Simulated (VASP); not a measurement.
Wanted: the native input for a VASP 6.6.1 run.

```yaml
Task: single point
Functional: PBE
Dispersion: D3(BJ)
Potentials_or_basis: VASP PAW PBE potentials, release 64 (Al, As)
Cutoff: 400 eV
k_mesh: 9 × 9 × 1
Occupations: gaussian, width 0.05 eV
Spin: no spin polarisation
Dipole_correction: yes
Further_INCAR_settings: ALGO = Normal; EDIFF = 1e-06; NBANDS = 16; NELMDL = -8
```

The structure of AlAs lies in POSCAR:

```
AlAs
1.0
    4.0381638196      0.0000000000      0.0000000000
   -2.0190819098      3.4971524524      0.0000000000
    0.0000000000      0.0000000000     18.4172774201
Al As
2 2
Direct
    0.3333333333      0.6666666667      0.2692384220
    1.4444444444     -0.4444444444      0.5368479387
    0.6666666667      0.3333333333      0.2443357885
    1.1111111111     -0.1111111111      0.5119453052
```

This cell differs from its parent crystal: layers slid over each other.

One way to write it, as run:

INCAR

```
SYSTEM = AlAs
PREC = Accurate
ENCUT = 400
EDIFF = 1E-6
ISMEAR = 0
SIGMA = 0.05
LREAL = .FALSE.
LASPH = .TRUE.
NELM = 120
ALGO = Normal
ISIF = 2
LWAVE = .FALSE.
LCHARG = .FALSE.
LDIPOL = .TRUE.
IDIPOL = 3
DIPOL = 0.5 0.5 0.391
GGA = PE
IVDW = 12
NBANDS = 16
GGA_COMPAT = .FALSE.
NELMDL = -8
```

KPOINTS

```
Automatic mesh
0
G
  9 9 1
  0 0 0
```

Potentials or basis: VASP PAW PBE potentials, release 64 (Al, As).

The run is started by

```console
$ cat potpaw_PBE.64/Al/POTCAR potpaw_PBE.64/As/POTCAR > POTCAR
$ mpirun -np 1 vasp_std > vasp.out
```

Results of the run:

```
Largest force              : 0.075 eV/Å
Band gap on the k mesh     : 0.98 eV (least direct gap 1.27 eV)
Dispersion energy per atom : -0.160 eV
```

Caveat: the cell differs from its parent crystal (layers slid over each other).

It took 2.3 min on 1 thread of Intel Xeon 8481C, on a shared host, peak memory 0.32 GiB.
